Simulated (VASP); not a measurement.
Wanted: the native input for a VASP 6.6.1 run.

```
Task                   : dielectric tensor
Functional             : PBE
Potentials or basis    : VASP PAW PBE potentials, release 64 (K_sv, Br)
Cutoff                 : 520 eV
k mesh                 : 6 × 6 × 6
Occupations            : gaussian, width 0.01 eV
Spin                   : no spin polarisation
Dipole correction      : no
Further INCAR settings : ALGO = Normal; EDIFF = 1e-08
```

The structure of KBr lies in POSCAR:

```
KBr
1.0
    0.0000000000      3.6882992884      3.6882992884
    3.6882992884      0.0000000000      3.6882992884
    3.6882992884      3.6882992884      0.0000000000
K Br
1 1
Direct
    0.0000000000      0.0000000000      0.0000000000
    0.2500000000      0.2500000000      0.2500000000
```

The input as run:

INCAR

```
SYSTEM = KBr
  ALGO = Normal
  EDIFF = 1E-8
  ENCUT = 520
  GGA = PE
  ISIF = 2
  ISMEAR = 0
  LASPH = .TRUE.
  LCHARG = .FALSE.
  LEPSILON = .TRUE.
  LREAL = .FALSE.
  LWAVE = .FALSE.
  NELM = 60
  PREC = Accurate
  SIGMA = 0.01
```

KPOINTS

```
k-points
0
G
  6 6 6
  0 0 0
```

Potentials or basis: VASP PAW PBE potentials, release 64 (K_sv, Br).

The run is started by

```bash
$ cat potpaw_PBE.64/K_sv/POTCAR potpaw_PBE.64/Br/POTCAR > POTCAR
$ mpirun -np 1 vasp_std > vasp.out
```

Results of the run:

```yaml
Band_gap_on_the_k_mesh: 4.28 eV (least direct gap 4.30 eV)
Electronic_dielectric_tensor_diagonal: 2.05
Born_charges_mean_of_the_diagonal: K +1.03; Br -1.03 e
```

Caveat: the structure was generated, so it needn't be the stable form of KBr.

Run time: 11 min on 1 thread of Intel(R) Xeon(R) 6975P-C (Granite Rapids), with other jobs on the host, peak memory 0.36 GiB.
